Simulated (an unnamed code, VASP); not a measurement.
## CoO: VASP beside the unnamed code

INCAR

```
  ALGO = Fast
  EDIFF = 1E-7
  ENCUT = 520
  GGA = PE
  ISIF = 2
  ISMEAR = 0
  ISPIN = 2
  LASPH = T
  LCHARG = T
  LELF = T
  LMAXMIX = 4
  LORBIT = 11
  LREAL = F
  LVHAR = T
  LWAVE = F
  MAGMOM = 2.62 0.29
  NBANDS = 18
  NELM = 150
  PREC = Accurate
  SIGMA = 0.15
```

Contents of KPOINTS:

```
k-points
0
Gamma
  18 18 18
```

Contents of POSCAR:

```
CoO
1.0
    1.5054695445      0.8691832468      2.4399269062
   -1.5054695445      0.8691832468      2.4399269062
    0.0000000000     -1.7383664936      2.4399269062
Co O
1 1
Direct
   -0.0996366885      0.0996366885      0.0000000000
    0.5000000000      0.5000000000      0.5000000000
```

Input for the unnamed code:

```yaml
crystal:
  lattice:
    - [1.5054695445, 0.8691832468, 2.4399269062]
    - [-1.5054695445, 0.8691832468, 2.4399269062]
    - [0.0, -1.7383664936, 2.4399269062]
  atoms:
    - { symbol: Co, position: [-0.0996366885, 0.0996366885, 0.0], spin: 2.62 }
    - { symbol: O, position: [0.5, 0.5, 0.5], spin: 0.29 }
basis:
  ecutwfc: 420
kpoints:
  mp_grid: { grid: [18, 18, 18] }
hamiltonian:
  xc: pbe
scf:
  occupations: { method: gaussian, width: 0.15 }
output:
  forces: true
  stress: true
  eigenvalues: true
  populations: true
magnetization:
  spin_polarized: true
```

Alike in both runs: task single point; functional PBE; k mesh 18 × 18 × 18; occupations gaussian, width 0.15 eV; collinear spin.

|  | VASP | unnamed code |
| --- | --- | --- |
| version | VASP 6.6.1 | unnamed code |
| potentials or method | VASP PAW PBE potentials, release 64 (Co, O) | scalar-relativistic, plane waves, PAW |
| plane-wave cutoff (eV) | 520 | 420 |
| valence electrons in the cell | 15 | 23 |

```csv
,VASP,unnamed code,unnamed code less VASP
gap on the k mesh at the Fermi level (eV),none,none,-
pressure (GPa),6.6,7.1,+0.44
"traceless stress, the component that is largest in VASP (GPa)",-8.22,-8.33,-0.114
rms of the force components (eV/Å),0.474,0.468,-0.0060
net moment per atom (μB),1.44,1.45,+0.009
size of the moment on the site where the two differ most (μB),2.50,2.35,-0.151
```

Site moments also hang on the region over which each program counts them. Atom by atom the forces differ by 0.006 eV/Å (rms over components). A gap of «none» marks a metal or a gap that the smearing closes. VASP's potentials hold 15 valence electrons a cell and the unnamed code's 23, so a difference there can come from the potentials and not from the codes.

How long it took:

|  | VASP | unnamed code |
| --- | --- | --- |
| wall time | not given | 108 s |
| run on | 1 core | 1 thread |
| processor | virtual AMD Turin | Intel Xeon 6975P-C (Granite Rapids) |
| launch command | `mpirun -np 1 vasp_std > vasp.out` | `dft run input.yaml --threads 1 --pin off --max-ram 2560MiB --backend cpu --events-out ev --progress --plain --runs-dir out` |

Each run was timed once on a shared host, so it is rough. A run may also have computed things that aren't shown. The unnamed code was a development build.
